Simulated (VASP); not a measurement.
# Mg2CdS3 (I4/mmm) in VASP: single point with PBE

Aim: the single point of Mg2CdS3 with PBE.

Program: VASP 6.6.1. These are calculated values, not measurements. Logs are shortened: lines on timing, memory, paths and dates and some standing lists are left out, and cuts for length are marked.

**1. The cell of the first run**

The structure is tetragonal, space group I4/mmm (No. 139). Conventional cell: a = 4.565 Å, b = 4.565 Å, c = 13.702 Å, α = 90.00°, β = 90.00°, γ = 90.00°. Within 3.2 Å of Mg (site symmetry 4mm) lie 5 S at 2.46 to 2.48 Å. Within 4.2 Å of Cd (site symmetry 4/mmm) lie 12 S at 3.23 to 4.12 Å and 8 Mg at 4.06 Å. S (site symmetry -4m2) has 4 Mg at 2.48 Å and 4 S at 3.23 Å within 3.3 Å. S (site symmetry 4/mmm) has 2 Mg at 2.46 Å and 4 Cd at 3.23 Å within 3.3 Å.

The cell was generated, and may not be a known phase.

**2. Single point, PBE**

INCAR reads:

```
PREC     = Accurate       # precision mode
ENCUT    = 600            # plane-wave cutoff, eV
EDIFF    = 1E-6           # SCF threshold, eV
ISMEAR   = 0              # smearing method
SIGMA    = 0.15           # smearing width, eV
LREAL    = False          # projectors in reciprocal space
LASPH    = True           # aspherical terms in the spheres
NELM     = 120            # most SCF steps
ALGO     = Normal         # electronic algorithm
ISIF     = 2              # what is computed and relaxed
LWAVE    = False          # write WAVECAR
LCHARG   = False          # write CHGCAR
GGA      = PE             # functional
NBANDS   = 26             # bands
GGA_COMPAT= False
```

KPOINTS reads:

```
Automatic mesh
0
Gamma
  4 4 4
```

POSCAR reads:

```
Mg2CdS3
1.0
   -2.2825407914      2.2825407914      6.8512029966
    2.2825407914     -2.2825407914      6.8512029966
    2.2825407914      2.2825407914     -6.8512029966
Mg Cd S
2 1 3
Direct
    0.6793326616      0.6793326616      0.0000000000
    0.3206673384      0.3206673384      0.0000000000
    0.0000000000      0.0000000000      0.0000000000
    0.7500000000      0.2500000000      0.5000000000
    0.5000000000      0.5000000000      0.0000000000
    0.2500000000      0.7500000000      0.5000000000
```

Potentials or basis: VASP PAW PBE potentials, release 64 (Mg, Cd, S).

Launch:

```
$ cat potpaw_PBE.64/Mg/POTCAR potpaw_PBE.64/Cd/POTCAR potpaw_PBE.64/S/POTCAR > POTCAR
$ mpirun -np 1 vasp_std > vasp.out
```

OUTCAR:

```text
PREC = Accurate
   ENCUT = 600
   EDIFF = 1E-6
   ISMEAR = 0
   LREAL = False
   LASPH = True
   NELM = 120
   ISIF = 2
   GGA = PE

 ion  position               nearest neighbor table
   1  0.679  0.679  0.000-   5 2.46   4 2.48   6 2.48   4 2.48   6 2.48
   2  0.321  0.321  0.000-   5 2.46   4 2.48   6 2.48   6 2.48   4 2.48
   3  0.000  0.000  0.000-   5 3.23   5 3.23   5 3.23   5 3.23
   4  0.750  0.250  0.500-   2 2.48   1 2.48   2 2.48   1 2.48
   5  0.500  0.500  0.000-   1 2.46   2 2.46   3 3.23   3 3.23   3 3.23   3 3.23
   6  0.250  0.750  0.500-   2 2.48   1 2.48   2 2.48   1 2.48

  LATTYP: Found a body centered tetragonal cell.
 ALAT       =     4.5650815828
 C/A-ratio  =     3.0015687003

  Lattice vectors:

 A1 = (  -2.2825407914,   2.2825407914,   6.8512029966)
 A2 = (   2.2825407914,  -2.2825407914,   6.8512029966)
 A3 = (   2.2825407914,   2.2825407914,  -6.8512029966)

Analysis of symmetry for initial positions (statically):
=====================================================================
 Subroutine PRICEL returns:
 Original cell was already a primitive cell.

 Routine SETGRP: Setting up the symmetry group for a
 body centered tetragonal supercell.

 Subroutine GETGRP returns: Found 16 space group operations
 (whereof 16 operations were pure point group operations)
 out of a pool of 16 trial point group operations.

The static configuration has the point symmetry D_4h.

Analysis of symmetry for dynamics (positions and initial velocities):
=====================================================================
 Subroutine PRICEL returns:
 Original cell was already a primitive cell.

 Routine SETGRP: Setting up the symmetry group for a
 body centered tetragonal supercell.

 Subroutine GETGRP returns: Found 16 space group operations
 (whereof 16 operations were pure point group operations)
 out of a pool of 16 trial point group operations.

The dynamic configuration has the point symmetry D_4h.

 Subroutine INISYM returns: Found 16 space group operations
 (whereof 16 operations are pure point group operations),
 and found     1 'primitive' translations

----------------------------------------------------------------------------------------

                                     Primitive cell

  volume of cell :     142.7789

  direct lattice vectors                    reciprocal lattice vectors
    -2.282540791  2.282540791  6.851202997     0.000000000  0.219054136  0.072979884
     2.282540791 -2.282540791  6.851202997     0.219054136  0.000000000  0.072979884
     2.282540791  2.282540791 -6.851202997     0.219054136  0.219054136  0.000000000

  length of vectors
     7.573570322  7.573570322  7.573570322     0.230891268  0.230891268  0.309789329

  position of ions in fractional coordinates (direct lattice)
     0.679332662  0.679332662  0.000000000
     0.320667338  0.320667338  0.000000000
     0.000000000  0.000000000  0.000000000
     0.750000000  0.250000000  0.500000000
     0.500000000  0.500000000  0.000000000
     0.250000000  0.750000000  0.500000000

  ion indices of the primitive-cell ions
   primitive index   ion index
                 1           1
                 2           2
                 3           3
                 4           4
                 5           5
                 6           6

----------------------------------------------------------------------------------------

 KPOINTS: Automatic mesh

Automatic generation of k-mesh.
 Grid dimensions read from file:
 generate k-points for:    4    4    4

 Generating k-lattice:

  Cartesian coordinates                     Fractional coordinates (reciprocal lattice)
     0.000000000  0.054763534  0.018244971     0.250000000 -0.000000000  0.000000000
     0.054763534  0.000000000  0.018244971    -0.000000000  0.250000000  0.000000000
     0.054763534  0.054763534  0.000000000     0.000000000  0.000000000  0.250000000

  Length of vectors
     0.057722817  0.057722817  0.077447332

  Shift w.r.t. Gamma in fractional coordinates (k-lattice)
     0.000000000  0.000000000  0.000000000

 Subroutine IBZKPT returns following result:
 ===========================================

 Found     13 irreducible k-points:

 Following reciprocal coordinates:
            Coordinates               Weight
  0.000000  0.000000  0.000000      1.000000
  0.250000  0.000000  0.000000      8.000000
  0.500000  0.000000  0.000000      4.000000
  0.250000  0.250000  0.000000      8.000000
  0.500000  0.250000  0.000000     16.000000
 -0.250000  0.250000  0.000000      4.000000
  0.500000  0.500000  0.000000      2.000000
  0.250000  0.250000  0.250000      2.000000
 -0.250000  0.250000  0.250000      4.000000
  0.500000  0.500000  0.250000      4.000000
 -0.250000  0.500000  0.250000      8.000000
 -0.250000 -0.250000  0.250000      2.000000
  0.500000  0.500000  0.500000      1.000000
   k-points           NKPTS =     13   k-points in BZ     NKDIM =     13   number of bands    NBANDS=     26
   number of dos      NEDOS =    301   number of ions     NIONS =      6
   total plane-waves  NPLWV = 262144
   dimension x,y,z NGX =    64 NGY =   64 NGZ =   64
   dimension x,y,z NGXF=   128 NGYF=  128 NGZF=  128
   ions per type =               2   1   3
   NGX,Y,Z   is equivalent  to a cutoff of  14.05, 14.05, 14.05 a.u.
   NGXF,Y,Z  is equivalent  to a cutoff of  28.10, 28.10, 28.10 a.u.
 SYSTEM =  unknown system
   PREC   = accura    normal or accurate (medium, high low for compatibility)
   ISTART =      0    job   : 0-new  1-cont  2-samecut
   ICHARG =      2    charge: 1-file 2-atom 10-const
   ISPIN  =      1    spin polarized calculation?
   LNONCOLLINEAR =      F non collinear calculations
   LSORBIT =      F    spin-orbit coupling
   LASPH  =      T    aspherical Exc in radial PAW
   ENCUT  =  600.0 eV  44.10 Ry    6.64 a.u.  15.13 15.13 15.13*2*pi/ulx,y,z
   NELM   =    120;   NELMIN=  2; NELMDL= -5     # of ELM steps
   EDIFF  = 0.1E-05   stopping-criterion for ELM
   LREAL  =      F    real-space projection
   EDIFFG = 0.1E-04   stopping-criterion for IOM
   NSW    =      0    number of steps for IOM
   IBRION =     -1    ionic relax: 0-MD 1-quasi-New 2-CG
   NFREE  =      0    steps in history (QN), initial steepest desc. (CG)
   ISIF   =      2    stress and relaxation
   ISYM   =      2    0-nonsym 1-usesym 2-fastsym
   POTIM  = 0.5000    time-step for ionic-motion
   TEBEG  =    0.0;   TEEND  =   0.0 temperature during run
   PSTRESS=    0.0 pullay stress
   NELECT =      34.0000    total number of electrons
   NUPDOWN=      -1.0000    fix difference up-down
   EMIN   =  10.00;   EMAX   =-10.00  energy-range for DOS
   EFERMI =   0.00;   METHOD = LEGACY
   ISMEAR =     0;   SIGMA  =   0.15  broadening in eV -4-tet -1-fermi 0-gaus
   EFERMI_NEDOS =   21; number of points for ismear=-14 and -15
   IALGO  =     38    algorithm
   IMIX   =      4    mixing-type and parameters
     AMIX     =   0.40;   BMIX     =  1.00
     AMIX_MAG =   1.60;   BMIX_MAG =  1.00
  volume/ion in A,a.u.               =      23.80       160.59
  Fermi-wavevector in a.u.,A,eV,Ry     =   1.014721  1.917544 14.009347  1.029658
  Thomas-Fermi vector in A             =   2.147965
   LORBIT       =      0    0 simple, 1 ext, 2 COOP (PROOUT), +10 PAW based schemes
   GGA     = PE    functional components
   LHFCALC =     F    Hartree Fock is set to
   AEXX    =    0.0000 exact exchange contribution
   IVDW    =     0    specifies the selected vdW correction
   LEPSILON=     F    determine dielectric tensor
   LRPA    =     F    only Hartree local field effects (RPA)
 non-spin polarized calculation
 Gauss-broadening in eV      SIGMA  =   0.15
  energy-cutoff  :      600.00
  volume of cell :      142.78
 maximum number of plane-waves:      4824
 NGX is ok and might be reduce to    64

 number of electron      33.9999999 magnetization

 Free energy of the ion-electron system (eV)
  ---------------------------------------------------
  ext. energy  EPLUGINS =         0.00000000
  ---------------------------------------------------
  free energy    TOTEN  =       -20.21320417 eV

  energy without entropy =      -20.16341502  energy(sigma->0) =      -20.18830959

 E-fermi :   2.0507     XC(G=0):  -8.7333

 val. band max:        2.0253426369   @ k =   0.5000   0.2500   0.0000
 cond. band min:       2.1141918870   @ k =   0.5000   0.5000   0.2500
 fundamental gap:      0.0888492501
 Fermi energy:         2.0507027246

 k-point     1 :       0.0000    0.0000    0.0000
  band No.  band energies     occupation
      1     -10.7381      2.00000
      2      -9.9278      2.00000
      3      -8.6528      2.00000
      4      -6.2022      2.00000
      5      -6.2022      2.00000
      6      -6.1953      2.00000
[... 18 lines left out ...]
     25       8.4226      0.00000
     26       8.4705      0.00000

 k-point     2 :       0.2500    0.0000    0.0000
  band No.  band energies     occupation
      1     -10.4828      2.00000
      2      -9.8796      2.00000
      3      -8.9941      2.00000
      4      -6.2222      2.00000
      5      -6.2138      2.00000
      6      -6.2006      2.00000
[... 18 lines left out ...]
     25       8.7884      0.00000
     26       9.0409      0.00000

 k-point     3 :       0.5000    0.0000    0.0000
  band No.  band energies     occupation
      1      -9.9869      2.00000
      2      -9.7488      2.00000
      3      -9.6570      2.00000
      4      -6.2519      2.00000
      5      -6.2255      2.00000
      6      -6.2099      2.00000
[... 18 lines left out ...]
     25       8.9664      0.00000
     26       9.1324      0.00000

 k-point     4 :       0.2500    0.2500    0.0000
  band No.  band energies     occupation
      1     -10.2484      2.00000
      2      -9.8742      2.00000
      3      -9.1732      2.00000
      4      -6.2367      2.00000
      5      -6.2130      2.00000
      6      -6.2083      2.00000
[... 18 lines left out ...]
     25       8.5174      0.00000
     26       8.8622      0.00000

 k-point     5 :       0.5000    0.2500    0.0000
  band No.  band energies     occupation
      1      -9.9374      2.00000
      2      -9.6697      2.00000
      3      -9.6270      2.00000
      4      -6.2327      2.00000
      5      -6.2210      2.00000
      6      -6.2072      2.00000
[... 18 lines left out ...]
     25       9.2599      0.00000
     26       9.6969      0.00000

 k-point     6 :      -0.2500    0.2500    0.0000
  band No.  band energies     occupation
      1     -10.2881      2.00000
      2      -9.8260      2.00000
      3      -9.1729      2.00000
      4      -6.2356      2.00000
      5      -6.2160      2.00000
      6      -6.2061      2.00000
[... 108 lines left out ...]
 k-point    10 :       0.5000    0.5000    0.2500
  band No.  band energies     occupation
      1     -10.1949      2.00000
      2      -9.9361      2.00000
      3      -9.1734      2.00000
      4      -6.2376      2.00000
      5      -6.2104      2.00000
      6      -6.2102      2.00000
[... 18 lines left out ...]
     25       8.2941      0.00000
     26       8.8934      0.00000

 k-point    11 :      -0.2500    0.5000    0.2500
  band No.  band energies     occupation
      1     -10.4251      2.00000
      2      -9.9548      2.00000
      3      -8.9926      2.00000
      4      -6.2257      2.00000
      5      -6.2133      2.00000
      6      -6.2001      2.00000
[... 18 lines left out ...]
     25       8.5869      0.00000
     26       9.2151      0.00000

 k-point    12 :      -0.2500   -0.2500    0.2500
  band No.  band energies     occupation
      1     -10.7037      2.00000
      2      -9.9768      2.00000
      3      -8.6534      2.00000
      4      -6.2017      2.00000
      5      -6.2017      2.00000
      6      -6.2003      2.00000
[... 18 lines left out ...]
     25       8.3593      0.00000
     26       8.4936      0.00000

 k-point    13 :       0.5000    0.5000    0.5000
  band No.  band energies     occupation
      1     -10.6644      2.00000
      2     -10.0307      2.00000
      3      -8.6540      2.00000
      4      -6.2051      2.00000
      5      -6.2013      2.00000
      6      -6.2013      2.00000
[... 18 lines left out ...]
     25       8.5177      0.00000
     26       8.8329      0.00000

------------------------ aborting loop because EDIFF is reached ----------------------------------------

  FORCE on cell =-STRESS in cart. coord.  units (eV):
  Direction    XX          YY          ZZ          XY          YZ          ZX
  --------------------------------------------------------------------------------------
  -------------------------------------------------------------------------------------
  Total       -0.0344530     -0.0344530      0.4145273      0.0000000      0.0000000      0.0000000
  in kB       -0.3866101     -0.3866101      4.6515721      0.0000000      0.0000000      0.0000000
  external PRESSURE =       1.2927839 kB  Pullay stress =       0.0000000 kB

 VOLUME and BASIS-vectors are now :
 -----------------------------------------------------------------------------
  energy-cutoff  :      600.00
  volume of cell :      142.78
      direct lattice vectors                 reciprocal lattice vectors
    -2.282540791  2.282540791  6.851202997     0.000000000  0.219054136  0.072979884
     2.282540791 -2.282540791  6.851202997     0.219054136  0.000000000  0.072979884
     2.282540791  2.282540791 -6.851202997     0.219054136  0.219054136  0.000000000

 POSITION                                       TOTAL-FORCE (eV/Angst)
 -----------------------------------------------------------------------------------
      0.00000      0.00000      9.30849        -0.000000     -0.000000     -0.003574
      0.00000      0.00000      4.39391        -0.000000     -0.000000      0.003574
      0.00000      0.00000      0.00000         0.000000      0.000000      0.000000
      0.00000      2.28254      3.42560         0.000000      0.000000      0.000000
      0.00000      0.00000      6.85120         0.000000      0.000000      0.000000
      2.28254      0.00000      3.42560         0.000000      0.000000      0.000000
 -----------------------------------------------------------------------------------
    total drift:                               -0.000000     -0.000000     -0.000000

  FREE ENERGIE OF THE ION-ELECTRON SYSTEM (eV)
  ---------------------------------------------------
  free  energy   TOTEN  =       -20.2132041655 eV

  energy  without entropy=      -20.1634150157  energy(sigma->0) =      -20.18830959
```

Wall time 2.6 min (1 thread of Intel Xeon 8481C, shared host); peak memory 0.55 GiB.

What came out:

- Free energy: -20.2132 eV
- Pressure: 0.1 GPa
- Largest force: 0.004 eV/Å
- Band gap on the k mesh: zero (bands 17 and 18 overlap by 0.64 eV)

Forces on the atoms (eV/Å):
```
Mg   0.000  0.000 -0.004
Mg   0.000  0.000  0.004
Cd   0.000  0.000  0.000
S    0.000  0.000  0.000
S    0.000  0.000  0.000
S    0.000  0.000  0.000
```

Caveat: the k points lie up to 0.36 Å⁻¹ apart, too coarse for converged energies and pressures of a metal; semilocal functionals underestimate gaps, and a narrow one can read as zero.

The gap in the log of VASP goes by the Fermi energy; the results here count the filled bands.